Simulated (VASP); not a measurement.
# Ga12O17 (a cell with a defect) in VASP: notebook

The runs below take Ga12O17 (a cell with a defect) through single point, with PBE.

All numbers are computed with VASP 6.6.1; they aren't measurements. Logs are shortened: lines on timing, memory, paths and dates and some standing lists are left out, and cuts for length are marked.

## 1. The cell of the first run

The cell holds a defect, 29 atoms: a = 9.250 Å, b = 5.877 Å, c = 6.416 Å, α = 103.29°, β = 103.90°, γ = 90.00°.

## 2. Single point, PBE

INCAR

```
SYSTEM = Ga12O17
PREC = Accurate
ENCUT = 520
EDIFF = 1E-6
ISMEAR = -1
SIGMA = 0.01
LREAL = .False.
LASPH = .True.
NELM = 120
ALGO = Normal
ISIF = 2
LWAVE = .False.
LCHARG = .True.
GGA = PE
LELF = .True.
LVHAR = .True.
NBANDS = 149
GGA_COMPAT = .False.
```

KPOINTS

```
Automatic mesh
0
Gamma
  1 1 1
  0 0 0
```

POSCAR

```
Ga12O17
1.0
    0.0000000000      9.2496621800      0.0000000000
   -1.3977182400      0.0000000000      5.7085775500
    6.2279771500     -1.5416103600      0.0067278600
Ga O
12 17
Direct
    0.1201457005      0.6917022759      0.6924811675
    0.1978751111      0.3193785173      0.3134676207
    0.3068316131      0.2143917555      0.8384594454
    0.0306465473      0.7889056517      0.1724036221
    0.4492940535      0.6887208409      0.7125102701
    0.5711678641      0.3207330685      0.3062497524
    0.6402055774      0.2009552723      0.8054929761
    0.3671324236      0.8257893964      0.2280355029
    0.7824451209      0.6792002502      0.6833821762
    0.8849361454      0.3104556473      0.3138979919
    0.9654612626      0.2003509226      0.8092054639
    0.6956315001      0.7912756568      0.1745800269
    0.1768299702      0.7490126903      0.0182779571
    0.1560075246      0.2631871229      0.9845476781
    0.2750764496      0.4393796285      0.6509227352
    0.0619923314      0.5709677608      0.3555750126
    0.0484698667      0.1014682553      0.3239657087
    0.2863357898      0.8997168048      0.6819176575
    0.4958313730      0.7448487133      0.0300774438
    0.5078495672      0.2615029292      0.9811810909
    0.6068794233      0.4340691988      0.6385859069
    0.3815034517      0.2069493330      0.2929138649
    0.6126710927      0.8832661722      0.6778617098
    0.8344185332      0.7339340347      0.0070819122
    0.8321141868      0.2515934530      0.9887635439
    0.9362129511      0.4264656145      0.6395744031
    0.7285631379      0.5664456351      0.3475345757
    0.7223445997      0.1013908569      0.3278056102
    0.9483406869      0.8845819658      0.6824234010
```

Potentials or basis: VASP PAW PBE potentials, release 64 (Ga_d, O).

Launch:

```console
$ cat potpaw_PBE.64/Ga_d/POTCAR potpaw_PBE.64/O/POTCAR > POTCAR
$ mpirun -np 1 vasp_gam > vasp.out
```

OUTCAR:

```text
SYSTEM = Ga12O17
   PREC = Accurate
   ENCUT = 520
   EDIFF = 1E-6
   ISMEAR = -1
   LREAL = .False.
   LASPH = .True.
   NELM = 120
   ISIF = 2
   GGA = PE

 ion  position               nearest neighbor table
   1  0.120  0.692  0.692-  29 1.95  13 1.98  18 1.99  16 2.05  15 2.08  26 2.22
   2  0.198  0.319  0.313-  22 1.85  17 1.91  16 1.95  14 2.00  15 2.06  10 2.90
   3  0.307  0.214  0.838-  14 1.85  20 1.85  18 1.88  15 1.96
   4  0.031  0.789  0.172-  13 1.84  24 1.86  17 1.86  16 1.91
   5  0.449  0.689  0.713-  19 1.93  18 1.95  23 1.98  15 2.08  21 2.14
   6  0.571  0.321  0.306-  22 1.85  28 1.90  20 1.97  27 1.98  21 2.03  10 2.89
   7  0.640  0.201  0.805-  20 1.84  23 1.85  25 1.86  21 1.91
   8  0.367  0.826  0.228-  13 1.92  19 1.92  22 2.18
   9  0.782  0.679  0.683-  29 1.95  24 1.96  23 1.97  27 2.04  26 2.08  21 2.09
  10  0.885  0.310  0.314-  17 1.95  25 1.97  28 1.97  26 1.98  27 2.10  16 2.17   6 2.89   2 2.90

  11  0.965  0.200  0.809-  14 1.83  29 1.84  25 1.86  26 1.88
  12  0.696  0.791  0.175-  28 1.85  19 1.85  24 1.85  27 1.89
  13  0.177  0.749  0.018-   4 1.84   8 1.92   1 1.98
  14  0.156  0.263  0.985-  11 1.83   3 1.85   2 2.00
  15  0.275  0.439  0.651-   3 1.96   2 2.06   1 2.08   5 2.08
  16  0.062  0.571  0.356-   4 1.91   2 1.95   1 2.05  10 2.17
  17  0.048  0.101  0.324-   4 1.86   2 1.91  10 1.95
  18  0.286  0.900  0.682-   3 1.88   5 1.95   1 1.99
  19  0.496  0.745  0.030-  12 1.85   8 1.92   5 1.93
  20  0.508  0.262  0.981-   7 1.84   3 1.85   6 1.97
  21  0.607  0.434  0.639-   7 1.91   6 2.03   9 2.09   5 2.14
  22  0.382  0.207  0.293-   2 1.85   6 1.85   8 2.18
  23  0.613  0.883  0.678-   7 1.85   9 1.97   5 1.98
  24  0.834  0.734  0.007-  12 1.85   4 1.86   9 1.96
  25  0.832  0.252  0.989-   7 1.86  11 1.86  10 1.97
  26  0.936  0.426  0.640-  11 1.88  10 1.98   9 2.08   1 2.22
  27  0.729  0.566  0.348-  12 1.89   6 1.98   9 2.04  10 2.10
  28  0.722  0.101  0.328-  12 1.85   6 1.90  10 1.97
  29  0.948  0.885  0.682-  11 1.84   1 1.95   9 1.95

  LATTYP: Found a triclinic cell.
 ALAT       =     5.8771994966
 B/A-ratio  =     1.6412011407
 C/A-ratio  =     2.7541529852
 COS(alpha) =     0.0064926560
 COS(beta)  =     0.5439765005
 COS(gamma) =     0.7621873503

  Lattice vectors:

 A1 = (   1.3977182400,   0.0000000000,  -5.7085775500)
 A2 = (   7.6256953900,  -1.5416103600,  -5.7018496900)
 A3 = (  -9.6605178200,  -6.1664414600, -11.4306108200)

Analysis of symmetry for initial positions (statically):
=====================================================================
 Subroutine PRICEL returns:
 Original cell was already a primitive cell.

 Routine SETGRP: Setting up the symmetry group for a
 triclinic supercell.

 Subroutine GETGRP returns: Found  1 space group operations
 (whereof  1 operations were pure point group operations)
 out of a pool of  2 trial point group operations.

The static configuration has the point symmetry C_1 .

Analysis of symmetry for dynamics (positions and initial velocities):
=====================================================================
 Subroutine PRICEL returns:
 Original cell was already a primitive cell.

 Routine SETGRP: Setting up the symmetry group for a
 triclinic supercell.

 Subroutine GETGRP returns: Found  1 space group operations
 (whereof  1 operations were pure point group operations)
 out of a pool of  2 trial point group operations.

The dynamic configuration has the point symmetry C_1 .

 Subroutine INISYM returns: Found  1 space group operations
 (whereof  1 operations are pure point group operations),
 and found     1 'primitive' translations

----------------------------------------------------------------------------------------

                                     Primitive cell

  volume of cell :     328.9392

  direct lattice vectors                    reciprocal lattice vectors
     0.000000000  9.249662180  0.000000000     0.026753887  0.108112056  0.006550563
    -1.397718240  0.000000000  5.708577550    -0.000189185  0.000000000  0.175128666
     6.227977150 -1.541610360  0.006727860     0.160523321  0.000000000  0.039303377

  length of vectors
     9.249662180  5.877199497  6.415941641     0.111565663  0.175128768  0.165264914

  position of ions in fractional coordinates (direct lattice)
     0.120145700  0.691702276  0.692481167
     0.197875111  0.319378517  0.313467621
     0.306831613  0.214391756  0.838459445
     0.030646547  0.788905652  0.172403622
     0.449294053  0.688720841  0.712510270
     0.571167864  0.320733068  0.306249752
[... 21 lines left out ...]
     0.722344600  0.101390857  0.327805610
     0.948340687  0.884581966  0.682423401

  ion indices of the primitive-cell ions
   primitive index   ion index
                 1           1
                 2           2
                 3           3
                 4           4
                 5           5
                 6           6
[... 21 lines left out ...]
                28          28
                29          29

----------------------------------------------------------------------------------------

 KPOINTS: Automatic mesh

Automatic generation of k-mesh.
 Grid dimensions read from file:
 generate k-points for:    1    1    1

 Generating k-lattice:

  Cartesian coordinates                     Fractional coordinates (reciprocal lattice)
     0.026753887  0.108112056  0.006550563     1.000000000  0.000000000  0.000000000
    -0.000189185  0.000000000  0.175128666     0.000000000  1.000000000  0.000000000
     0.160523321  0.000000000  0.039303377     0.000000000 -0.000000000  1.000000000

  Length of vectors
     0.111565663  0.175128768  0.165264914

  Shift w.r.t. Gamma in fractional coordinates (k-lattice)
     0.000000000  0.000000000  0.000000000

 Subroutine IBZKPT returns following result:
 ===========================================

 Found      1 irreducible k-points:

 Following reciprocal coordinates:
            Coordinates               Weight
  0.000000  0.000000  0.000000      1.000000
   k-points           NKPTS =      1   k-points in BZ     NKDIM =      1   number of bands    NBANDS=    149
   number of dos      NEDOS =    301   number of ions     NIONS =     29
   total plane-waves  NPLWV = 161280
   dimension x,y,z NGX =    70 NGY =   48 NGZ =   48
   dimension x,y,z NGXF=   140 NGYF=   96 NGZF=   96
   ions per type =              12  17
   NGX,Y,Z   is equivalent  to a cutoff of  12.58, 13.58, 12.44 a.u.
   NGXF,Y,Z  is equivalent  to a cutoff of  25.16, 27.16, 24.87 a.u.
 SYSTEM =  Ga12O17
   PREC   = accura    normal or accurate (medium, high low for compatibility)
   ISTART =      0    job   : 0-new  1-cont  2-samecut
   ICHARG =      2    charge: 1-file 2-atom 10-const
   ISPIN  =      1    spin polarized calculation?
   LNONCOLLINEAR =      F non collinear calculations
   LSORBIT =      F    spin-orbit coupling
   LASPH  =      T    aspherical Exc in radial PAW
   ENCUT  =  520.0 eV  38.22 Ry    6.18 a.u.  17.20 10.93 11.93*2*pi/ulx,y,z
   NELM   =    120;   NELMIN=  2; NELMDL= -5     # of ELM steps
   EDIFF  = 0.1E-05   stopping-criterion for ELM
   LREAL  =      F    real-space projection
   EDIFFG = 0.1E-04   stopping-criterion for IOM
   NSW    =      0    number of steps for IOM
   IBRION =     -1    ionic relax: 0-MD 1-quasi-New 2-CG
   NFREE  =      0    steps in history (QN), initial steepest desc. (CG)
   ISIF   =      2    stress and relaxation
   ISYM   =      2    0-nonsym 1-usesym 2-fastsym
   POTIM  = 0.5000    time-step for ionic-motion
   TEBEG  =    0.0;   TEEND  =   0.0 temperature during run
   PSTRESS=    0.0 pullay stress
   NELECT =     258.0000    total number of electrons
   NUPDOWN=      -1.0000    fix difference up-down
   EMIN   =  10.00;   EMAX   =-10.00  energy-range for DOS
   EFERMI =   0.00;   METHOD = LEGACY
   ISMEAR =    -1;   SIGMA  =   0.01  broadening in eV -4-tet -1-fermi 0-gaus
   EFERMI_NEDOS =   21; number of points for ismear=-14 and -15
   IALGO  =     38    algorithm
   IMIX   =      4    mixing-type and parameters
     AMIX     =   0.40;   BMIX     =  1.00
     AMIX_MAG =   1.60;   BMIX_MAG =  1.00
  volume/ion in A,a.u.               =      11.34        76.54
  Fermi-wavevector in a.u.,A,eV,Ry     =   1.509766  2.853043 31.013012  2.279392
  Thomas-Fermi vector in A             =   2.620044
   LORBIT       =      0    0 simple, 1 ext, 2 COOP (PROOUT), +10 PAW based schemes
   GGA     = PE    functional components
[... 5 lines left out ...]
 non-spin polarized calculation
  energy-cutoff  :      520.00
  volume of cell :      328.94
 maximum number of plane-waves:      4413
 NGX is ok and might be reduce to    70
   NGX = 35   NGY = 21   NGZ = 23

 number of electron     258.0000006 magnetization

 Free energy of the ion-electron system (eV)
  ---------------------------------------------------
  ext. energy  EPLUGINS =         0.00000000
  ---------------------------------------------------
  free energy    TOTEN  =      -167.23599650 eV

  energy without entropy =     -167.23599650  energy(sigma->0) =     -167.23599650

 E-fermi :   4.1231     XC(G=0): -11.2310

 val. band max:        3.8844558022   @ k =   0.0000   0.0000   0.0000
 cond. band min:       6.4905672348   @ k =   0.0000   0.0000   0.0000
 fundamental gap:      2.6061114326
 Fermi energy:         4.1230889383

 k-point     1 :       0.0000    0.0000    0.0000
  band No.  band energies     occupation
      1     -15.3148      2.00000
      2     -14.7081      2.00000
      3     -14.5511      2.00000
      4     -14.3219      2.00000
      5     -14.2594      2.00000
      6     -14.1452      2.00000
[... 133 lines left out ...]
    140      10.1754      0.00000
    141      10.5217      0.00000
 [bands above 141 left out]

------------------------ aborting loop because EDIFF is reached ----------------------------------------

  FORCE on cell =-STRESS in cart. coord.  units (eV):
  Direction    XX          YY          ZZ          XY          YZ          ZX
  --------------------------------------------------------------------------------------
  -------------------------------------------------------------------------------------
  Total        3.1775541     12.5601525     14.0930056      0.4820669     -0.1176287     -2.2867022
  in kB       15.4770396     61.1772361     68.6433649      2.3480223     -0.5729386    -11.1379319
  external PRESSURE =      48.4325469 kB  Pullay stress =       0.0000000 kB

 VOLUME and BASIS-vectors are now :
 -----------------------------------------------------------------------------
  energy-cutoff  :      520.00
  volume of cell :      328.94
      direct lattice vectors                 reciprocal lattice vectors
     0.000000000  9.249662180  0.000000000     0.026753887  0.108112056  0.006550563
    -1.397718240  0.000000000  5.708577550    -0.000189185  0.000000000  0.175128666
     6.227977150 -1.541610360  0.006727860     0.160523321  0.000000000  0.039303377

 POSITION                                       TOTAL-FORCE (eV/Angst)
 -----------------------------------------------------------------------------------
      3.34595      0.04377      3.95329        -0.016276     -0.032728      0.018772
      1.50587      1.34703      1.82531        -0.038022      0.133158      0.074074
      4.92225      1.54551      1.22951        -0.100309      0.010437      0.038917
     -0.02894      0.01769      4.50469         0.006137     -0.003410      0.037573
      3.47486      3.05741      3.93641        -0.015913      0.018307      0.084174
      1.45902      4.81099      1.83299         0.001507     -0.142185      0.048721
[... 21 lines left out ...]
      1.89985      6.17610      0.58100        -0.013751     -0.028397      0.037170
      3.01372      7.71980      5.05430        -0.009332      0.012027      0.052021
 -----------------------------------------------------------------------------------
    total drift:                               -0.003027      0.001710     -0.000590

  FREE ENERGIE OF THE ION-ELECTRON SYSTEM (eV)
  ---------------------------------------------------
  free  energy   TOTEN  =      -167.2359964998 eV

  energy  without entropy=     -167.2359964998  energy(sigma->0) =     -167.23599650
```

Run time: 2.5 min. Hardware: 1 thread of Intel Xeon 8481C, shared host; peak memory 0.35 GiB.

Results:

- Free energy: -167.2360 eV
- Pressure: 4.8 GPa
- Largest force: 1.764 eV/Å

Forces in eV/Å, atoms in the order of the input:
```
Ga  -0.016 -0.033  0.019
Ga  -0.038  0.133  0.074
Ga  -0.100  0.010  0.039
Ga   0.006 -0.003  0.038
Ga  -0.016  0.018  0.084
Ga   0.002 -0.142  0.049
Ga   0.012 -0.021  0.073
Ga  -0.058  0.004  0.371
Ga  -0.008  0.009  0.046
Ga  -0.010  0.002  0.007
Ga   0.029  0.021  0.052
Ga   0.035  0.003  0.027
O   -0.007  0.020  0.028
O    0.030  0.069  0.153
O   -0.100  0.082  0.031
O   -0.001  0.010  0.042
O   -0.018  0.047  0.038
O   -0.042 -0.014  0.041
O    0.011 -0.011  0.029
O    0.022 -0.049  0.140
O   -0.081 -0.111  0.044
O    0.389 -0.014 -1.721
O   -0.015  0.008  0.078
O   -0.018 -0.010 -0.004
O    0.002  0.000  0.045
O    0.011  0.015  0.041
O    0.003 -0.028  0.047
O   -0.014 -0.028  0.037
O   -0.009  0.012  0.052
```

Stress tensor (GPa, compression positive):
```
 1.55  0.23 -1.11
 0.23  6.12 -0.06
-1.11 -0.06  6.86
```

Levels at points of the mesh, in eV from the Fermi level:
```
           k point  band 125  band 126  band 127  band 128  band 129  band 130  band 131  band 132  band 133  band 134
(0.00, 0.00, 0.00)     -1.11     -0.95     -0.82     -0.77     -0.24      2.37      3.86      4.05      4.59      4.98
```

Caveat: the k points lie up to 1.10 Å⁻¹ apart, too coarse for converged energies, forces and pressures.

(Part 1 of 2 ends here.)
